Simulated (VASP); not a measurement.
Crystal: AlN.

```
Al N
1.0
     3.12989    0.00000   -0.23474
    -1.56494    2.71056    0.11737
    -0.37627    0.00000    5.01696
Al N
2 2
Direct
  0.33333 0.66667 0.00173
  0.66667 0.33333 0.50173
  0.33333 0.66667 0.38327
  0.66667 0.33333 0.88327
```

This cell differs from its parent crystal: engineering shear strain xz -0.1500, normal strain along z +0.0000.

```yaml
Program: VASP 6.6.1
Task: relaxation of the atoms
Functional: PBE
Potentials_or_basis: VASP PAW PBE potentials, release 64 (Al, N)
Cutoff: 520 eV
k_mesh: 9 × 9 × 6
Occupations: gaussian, width 0.05 eV
Spin: no spin polarisation
```

At the start: pressure 1.4 GPa; volume 10.58 Å³/atom.

**Question.** Where does the relaxation end?

**Answer.** Over 9 steps the energy falls by 10.8 meV/atom at a fixed cell; space group Cc (No. 9, to 0.1 Å) before and after.

Step by step:
| step | energy change (eV) | largest force (eV/Å) | pressure (GPa) |
| --- | --- | --- | --- |
| 1 | 0.0000 | 0.8493 | 1.43 |
| 2 | -0.0313 | 0.4182 | 0.04 |
| 3 | -0.0420 | 0.1249 | 0.33 |
| 4 | -0.0428 | 0.0379 | 0.23 |
| 5 | -0.0428 | 0.0311 | 0.23 |
| 6 | -0.0429 | 0.0252 | 0.23 |
| 7 | -0.0431 | 0.0141 | 0.23 |
| 8 | -0.0431 | 0.0149 | 0.23 |
| 9 | -0.0431 | 0.0091 | 0.24 |

Final structure:
```cif
data_structure
_symmetry_space_group_name_H-M 'P 1'
_symmetry_Int_Tables_number 1
_cell_length_a 3.1387
_cell_length_b 3.1321
_cell_length_c 5.0310
_cell_angle_alpha 85.714
_cell_angle_beta 98.578
_cell_angle_gamma 120.070
_cell_volume 42.32
loop_
_atom_site_label
_atom_site_type_symbol
_atom_site_fract_x
_atom_site_fract_y
_atom_site_fract_z
_atom_site_occupancy
Al1 Al 0.34132 0.66618 0.00316 1
Al2 Al 0.67514 0.33382 0.50316 1
N1 N 0.32803 0.67253 0.38184 1
N2 N 0.65551 0.32747 0.88184 1
```

Caveat: the cell differs from its parent crystal (engineering shear strain xz -0.1500, normal strain along z +0.0000).

The PBE relaxation behind this (4 atoms in its input) took 92 s on one MPI rank of Intel Xeon 6975P-C (Granite Rapids). Launch command: `mpirun -np 1 vasp_std > vasp.out`. The host was shared, so the time is rough.
